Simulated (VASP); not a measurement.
# AlN (P6_3mc) in VASP: a series of runs

Aim: see how the results for AlN move with the level of theory and the settings. Levels: r2SCAN, PBEsol. Tasks: single point.

All numbers are computed with VASP 6.6.1; they aren't measurements. Logs are shortened: lines on timing, memory, paths and dates and some standing lists are left out, and cuts for length are marked.

## Step 1: The cell of the first run

Symmetry: P6_3mc, No. 186, hexagonal system. The conventional cell has a = 3.114 Å, b = 3.114 Å, c = 4.984 Å, α = 90.00°, β = 90.00°, γ = 120.00°. Within 2.5 Å of Al (site symmetry 3m) lie 4 N at 1.89 to 1.90 Å. Within 2.5 Å of N (site symmetry 3m) lie 4 Al at 1.89 to 1.90 Å.

## Step 2: Single point, r2SCAN

Input file POSCAR:

```
AlN
1.0
    3.1138160000      0.0000000000      0.0000000000
   -1.5569080000      2.6966440000      0.0000000000
    0.0000000000      0.0000000000      4.9835290000
Al N
2 2
Direct
    0.6666670000      0.3333330000      0.4970000000
    0.3333330000      0.6666670000      0.9970000000
    0.3333330000      0.6666670000      0.3790010000
    0.6666670000      0.3333330000      0.8790010000
```

Input file INCAR.step1:

```
PREC = Accurate
ENCUT = 580
ISMEAR = -1
SIGMA = 0.05
LREAL = F
LASPH = T
NELM = 120
NBANDS = 16
GGA = PE
ALGO = Normal
EDIFF = 1E-5
LWAVE = T
LCHARG = F
GGA_COMPAT = F
```

Input file INCAR.step2:

```
PREC = Accurate
ENCUT = 580
EDIFF = 1E-6
ISMEAR = -1
SIGMA = 0.05
LREAL = F
LASPH = T
NELM = 120
ALGO = Normal
ISIF = 2
LWAVE = F
LCHARG = F
METAGGA = R2SCAN
LMIXTAU = T
NBANDS = 16
ISTART = 1
GGA_COMPAT = F
```

Input file KPOINTS:

```
regular mesh
0
Gamma
  4 4 2
```

Potentials or basis: VASP PAW PBE potentials, release 64 (Al, N).

Started as:

```
$ cat potpaw_PBE.64/Al/POTCAR potpaw_PBE.64/N/POTCAR > POTCAR
$ cp INCAR.step1 INCAR
$ mpirun -np 1 vasp_std > vasp.out
$ cp INCAR.step2 INCAR
$ mpirun -np 1 vasp_std > vasp.out
```

OUTCAR:

```text
PREC = Accurate
   ENCUT = 580
   EDIFF = 1E-6
   ISMEAR = -1
   LREAL = F
   LASPH = T
   NELM = 120
   ISIF = 2
   METAGGA = R2SCAN
   ISTART = 1

 ion  position               nearest neighbor table
   1  0.667  0.333  0.497-   3 1.89   3 1.89   3 1.89   4 1.90   2 3.07   2 3.07   2 3.07   2 3.07
                             2 3.07   2 3.07
   2  0.333  0.667  0.997-   4 1.89   4 1.89   4 1.89   3 1.90   1 3.07   1 3.07   1 3.07   1 3.07
                             1 3.07   1 3.07
   3  0.333  0.667  0.379-   1 1.89   1 1.89   1 1.89   2 1.90
   4  0.667  0.333  0.879-   2 1.89   2 1.89   2 1.89   1 1.90

  LATTYP: Found a hexagonal cell.
 ALAT       =     3.1138160000
 C/A-ratio  =     1.6004571240

  Lattice vectors:

 A1 = (   3.1138160000,   0.0000000000,   0.0000000000)
 A2 = (  -1.5569080000,   2.6966440000,   0.0000000000)
 A3 = (   0.0000000000,   0.0000000000,   4.9835290000)

Analysis of symmetry for initial positions (statically):
=====================================================================
 Subroutine PRICEL returns:
 Original cell was already a primitive cell.

 Routine SETGRP: Setting up the symmetry group for a
 hexagonal supercell.

 Subroutine GETGRP returns: Found 12 space group operations
 (whereof  6 operations were pure point group operations)
 out of a pool of 24 trial point group operations.

The static configuration has the point symmetry C_3v.
 The point group associated with its full space group is C_6v.

Analysis of symmetry for dynamics (positions and initial velocities):
=====================================================================
 Subroutine PRICEL returns:
 Original cell was already a primitive cell.

 Routine SETGRP: Setting up the symmetry group for a
 hexagonal supercell.

 Subroutine GETGRP returns: Found 12 space group operations
 (whereof  6 operations were pure point group operations)
 out of a pool of 24 trial point group operations.

The dynamic configuration has the point symmetry C_3v.
 The point group associated with its full space group is C_6v.

 Subroutine INISYM returns: Found 12 space group operations
 (whereof  6 operations are pure point group operations),
 and found     1 'primitive' translations

----------------------------------------------------------------------------------------

                                     Primitive cell

  volume of cell :      41.8460

  direct lattice vectors                    reciprocal lattice vectors
     3.113816000  0.000000000  0.000000000     0.321149355  0.185415650  0.000000000
    -1.556908000  2.696644000  0.000000000     0.000000000  0.370831300  0.000000000
     0.000000000  0.000000000  4.983529000     0.000000000  0.000000000  0.200661018

  length of vectors
     3.113816000  3.113816209  4.983529000     0.370831325  0.370831300  0.200661018

  position of ions in fractional coordinates (direct lattice)
     0.666667000  0.333333000  0.497000000
     0.333333000  0.666667000  0.997000000
     0.333333000  0.666667000  0.379001000
     0.666667000  0.333333000  0.879001000

  ion indices of the primitive-cell ions
   primitive index   ion index
                 1           1
                 2           2
                 3           3
                 4           4

----------------------------------------------------------------------------------------

 KPOINTS: regular mesh

Automatic generation of k-mesh.
 Grid dimensions read from file:
 generate k-points for:    4    4    2

 Generating k-lattice:

  Cartesian coordinates                     Fractional coordinates (reciprocal lattice)
     0.080287339  0.046353912  0.000000000     0.250000000  0.000000000  0.000000000
     0.000000000  0.092707825  0.000000000     0.000000000  0.250000000  0.000000000
     0.000000000  0.000000000  0.100330509     0.000000000  0.000000000  0.500000000

  Length of vectors
     0.092707831  0.092707825  0.100330509

  Shift w.r.t. Gamma in fractional coordinates (k-lattice)
     0.000000000  0.000000000  0.000000000

 Subroutine IBZKPT returns following result:
 ===========================================

 Found      8 irreducible k-points:

 Following reciprocal coordinates:
            Coordinates               Weight
  0.000000  0.000000  0.000000      1.000000
  0.250000 -0.000000  0.000000      6.000000
  0.500000 -0.000000  0.000000      3.000000
  0.250000  0.250000  0.000000      6.000000
  0.000000  0.000000  0.500000      1.000000
  0.250000 -0.000000  0.500000      6.000000
  0.500000 -0.000000  0.500000      3.000000
  0.250000  0.250000  0.500000      6.000000
   k-points           NKPTS =      8   k-points in BZ     NKDIM =      8   number of bands    NBANDS=     16
   number of dos      NEDOS =    301   number of ions     NIONS =      4
   total plane-waves  NPLWV =  23040
   dimension x,y,z NGX =    24 NGY =   24 NGZ =   40
   dimension x,y,z NGXF=    48 NGYF=   48 NGZF=   80
   ions per type =               2   2
   NGX,Y,Z   is equivalent  to a cutoff of  12.81, 12.81, 13.34 a.u.
   NGXF,Y,Z  is equivalent  to a cutoff of  25.63, 25.63, 26.69 a.u.
 SYSTEM =  unknown system
   PREC   = accura    normal or accurate (medium, high low for compatibility)
   ISTART =      1    job   : 0-new  1-cont  2-samecut
   ICHARG =      0    charge: 1-file 2-atom 10-const
   ISPIN  =      1    spin polarized calculation?
   LNONCOLLINEAR =      F non collinear calculations
   LSORBIT =      F    spin-orbit coupling
   LASPH  =      T    aspherical Exc in radial PAW
   ENCUT  =  580.0 eV  42.63 Ry    6.53 a.u.   6.11  6.11  9.79*2*pi/ulx,y,z
   NELM   =    120;   NELMIN=  2; NELMDL=  0     # of ELM steps
   EDIFF  = 0.1E-05   stopping-criterion for ELM
   LREAL  =      F    real-space projection
   EDIFFG = 0.1E-04   stopping-criterion for IOM
   NSW    =      0    number of steps for IOM
   IBRION =     -1    ionic relax: 0-MD 1-quasi-New 2-CG
   NFREE  =      0    steps in history (QN), initial steepest desc. (CG)
   ISIF   =      2    stress and relaxation
   ISYM   =      2    0-nonsym 1-usesym 2-fastsym
   POTIM  = 0.5000    time-step for ionic-motion
   TEBEG  =    0.0;   TEEND  =   0.0 temperature during run
   PSTRESS=    0.0 pullay stress
   NELECT =      16.0000    total number of electrons
   NUPDOWN=      -1.0000    fix difference up-down
   EMIN   =  10.00;   EMAX   =-10.00  energy-range for DOS
   EFERMI =   0.00;   METHOD = LEGACY
   ISMEAR =    -1;   SIGMA  =   0.05  broadening in eV -4-tet -1-fermi 0-gaus
   EFERMI_NEDOS =   21; number of points for ismear=-14 and -15
   IALGO  =     38    algorithm
   IMIX   =      4    mixing-type and parameters
     AMIX     =   0.40;   BMIX     =  1.00
     AMIX_MAG =   1.60;   BMIX_MAG =  1.00
  volume/ion in A,a.u.               =      10.46        70.60
  Fermi-wavevector in a.u.,A,eV,Ry     =   1.188220  2.245411 19.209624  1.411868
  Thomas-Fermi vector in A             =   2.324355
   LORBIT       =      0    0 simple, 1 ext, 2 COOP (PROOUT), +10 PAW based schemes
   METAGGA = R2SCAN    functional components
   LHFCALC =     F    Hartree Fock is set to
   AEXX    =    0.0000 exact exchange contribution
   IVDW    =     0    specifies the selected vdW correction
   LEPSILON=     F    determine dielectric tensor
   LRPA    =     F    only Hartree local field effects (RPA)
 non-spin polarized calculation
  energy-cutoff  :      580.00
  volume of cell :       41.85
 maximum number of plane-waves:      1346
   NGX = 13   NGY = 13   NGZ = 19

 number of electron      15.9999997 magnetization

 Free energy of the ion-electron system (eV)
  ---------------------------------------------------
  ext. energy  EPLUGINS =         0.00000000
  ---------------------------------------------------
  free energy    TOTEN  =       -38.42804344 eV

  energy without entropy =      -38.42804344  energy(sigma->0) =      -38.42804344

 E-fermi :   6.9645     XC(G=0): -11.3884

 val. band max:        5.8867100515   @ k =   0.0000   0.0000   0.0000
 cond. band min:      10.7408585756   @ k =   0.0000   0.0000   0.0000
 fundamental gap:      4.8541485241
 Fermi energy:         6.9644904807

 k-point     1 :       0.0000    0.0000    0.0000
  band No.  band energies     occupation
      1     -10.0736      2.00000
      2      -7.9615      2.00000
      3      -0.1684      2.00000
      4       4.9847      2.00000
      5       4.9847      2.00000
      6       5.6484      2.00000
[... 8 lines left out ...]
     15      19.9262      0.00000
     16      19.9262      0.00000

 k-point     2 :       0.2500   -0.0000    0.0000
  band No.  band energies     occupation
      1      -9.3282      2.00000
      2      -7.6005      2.00000
      3       0.7593      2.00000
      4       2.3913      2.00000
      5       3.3911      2.00000
      6       4.2665      2.00000
[... 8 lines left out ...]
     15      18.9668      0.00000
     16      20.0847      0.00000

 k-point     3 :       0.5000   -0.0000    0.0000
  band No.  band energies     occupation
      1      -8.1417      2.00000
      2      -7.4558      2.00000
      3       0.3775      2.00000
      4       1.6685      2.00000
      5       2.4994      2.00000
      6       3.7367      2.00000
[... 8 lines left out ...]
     15      19.6833      0.00000
     16      22.1140      0.00000

 k-point     4 :       0.2500    0.2500    0.0000
  band No.  band energies     occupation
      1      -8.2279      2.00000
      2      -7.3838      2.00000
      3       1.2117      2.00000
      4       1.7746      2.00000
      5       2.3197      2.00000
      6       3.0108      2.00000
[... 8 lines left out ...]
     15      19.0807      0.00000
     16      21.5764      0.00000

 k-point     5 :       0.0000    0.0000    0.5000
  band No.  band energies     occupation
      1      -9.1875      2.00000
      2      -9.1875      2.00000
      3       2.5164      2.00000
      4       2.5164      2.00000
      5       5.3068      2.00000
      6       5.3068      2.00000
[... 8 lines left out ...]
     15      18.1672      0.00000
     16      18.1672      0.00000

 k-point     6 :       0.2500   -0.0000    0.5000
  band No.  band energies     occupation
      1      -8.5675      2.00000
      2      -8.5675      2.00000
      3       1.8080      2.00000
      4       1.8080      2.00000
      5       4.2599      2.00000
      6       4.2599      2.00000
[... 8 lines left out ...]
     15      19.6004      0.00000
     16      19.6004      0.00000

 k-point     7 :       0.5000   -0.0000    0.5000
  band No.  band energies     occupation
      1      -7.7763      2.00000
      2      -7.7763      2.00000
      3       0.2273      2.00000
      4       0.2273      2.00000
      5       4.3764      2.00000
      6       4.3764      2.00000
[... 8 lines left out ...]
     15      20.0726      0.00000
     16      20.0726      0.00000

 k-point     8 :       0.2500    0.2500    0.5000
  band No.  band energies     occupation
      1      -7.7994      2.00000
      2      -7.7994      2.00000
      3       0.8886      2.00000
      4       0.8886      2.00000
      5       2.8737      2.00000
      6       2.8737      2.00000
[... 8 lines left out ...]
     15      19.9031      0.00000
     16      19.9031      0.00000

------------------------ aborting loop because EDIFF is reached ----------------------------------------

  FORCE on cell =-STRESS in cart. coord.  units (eV):
  Direction    XX          YY          ZZ          XY          YZ          ZX
  --------------------------------------------------------------------------------------
  -------------------------------------------------------------------------------------
  Total       -0.4058971     -0.4058972     -0.3934176      0.0000000      0.0000000     -0.0000000
  in kB      -15.5407852    -15.5407879    -15.0629780      0.0000000      0.0000000     -0.0000000
  external PRESSURE =     -15.3815170 kB  Pullay stress =       0.0000000 kB

 VOLUME and BASIS-vectors are now :
 -----------------------------------------------------------------------------
  energy-cutoff  :      580.00
  volume of cell :       41.85
      direct lattice vectors                 reciprocal lattice vectors
     3.113816000  0.000000000  0.000000000     0.321149355  0.185415650  0.000000000
    -1.556908000  2.696644000  0.000000000     0.000000000  0.370831300  0.000000000
     0.000000000  0.000000000  4.983529000     0.000000000  0.000000000  0.200661018

 POSITION                                       TOTAL-FORCE (eV/Angst)
 -----------------------------------------------------------------------------------
      1.55691      0.89888      2.47681        -0.000000      0.000000     -0.003479
     -0.00000      1.79776      4.96858        -0.000000      0.000000     -0.003479
     -0.00000      1.79776      1.88876         0.000000     -0.000000      0.003479
      1.55691      0.89888      4.38053        -0.000000      0.000000      0.003479
 -----------------------------------------------------------------------------------
    total drift:                               -0.000857      0.000495     -0.018585

  FREE ENERGIE OF THE ION-ELECTRON SYSTEM (eV)
  ---------------------------------------------------
  free  energy   TOTEN  =       -38.4280434386 eV

  energy  without entropy=      -38.4280434386  energy(sigma->0) =      -38.42804344
```

Wall time 28 s (1 thread of Intel Xeon (Emerald Rapids), shared host); peak memory 0.16 GiB.

What came out:

```
Free energy            : -38.4280 eV
Pressure               : -1.5 GPa
Largest force          : 0.003 eV/Å
Band gap on the k mesh : 4.85 eV
```

Forces in eV/Å, atoms in the order of the input:
```
Al   0.000  0.000 -0.003
Al   0.000  0.000 -0.003
N    0.000  0.000  0.003
N    0.000  0.000  0.003
```

Caveat: the k points lie up to 0.63 Å⁻¹ apart; the PAW data sets were made with another functional, which shifts forces and pressure a little.

[end of part 1 of 2]
